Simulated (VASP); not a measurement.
Wanted: the native input for a VASP 6.6.1 run.

| Item | Value |
| --- | --- |
| Task | single point |
| Functional | PBE |
| Potentials or basis | VASP PAW PBE potentials, release 64 (Al) |
| Cutoff | 520 eV |
| k mesh | 15 × 15 × 15 |
| Occupations | fermi-dirac, width 0.05 eV |
| Spin | no spin polarisation |
| Dipole correction | no |
| Further INCAR settings | ALGO = Normal; EDIFF = 1e-06; NBANDS = 8 |

The structure of Al lies in POSCAR:

```
Al
1.0
    2.6746912079      0.0000000000      0.0000000000
    0.0000000000      2.6746912079      0.0000000000
    0.0000000000      0.0000000000      2.6746912079
Al
1
Direct
    0.0000000000      0.0000000000      0.0000000000
```

This cell differs from its parent crystal: volume scaled by 0.95.

One way to write it, as run:

INCAR

```
  PREC = Accurate
  ENCUT = 520
  EDIFF = 1E-6
  ISMEAR = -1
  SIGMA = 0.05
  LREAL = False
  LASPH = True
  NELM = 60
  ALGO = Normal
  ISIF = 2
  LWAVE = False
  LCHARG = True
  GGA = PE
  LELF = True
  LVHAR = True
  NBANDS = 8
```

KPOINTS

```
regular mesh
0
Gamma
  15 15 15
```

Potentials or basis: VASP PAW PBE potentials, release 64 (Al).

Launch:

```console
$ cat potpaw_PBE.64/Al/POTCAR > POTCAR
$ mpirun -np 1 vasp_std > vasp.out
```

Results of the run:

| Property | Result |
| --- | --- |
| Pressure | 3.3 GPa |

It took 4.1 s on 1 thread of Intel(R) Xeon(R) 6975P-C (Granite Rapids) (shared host), peak memory 0.12 GiB.
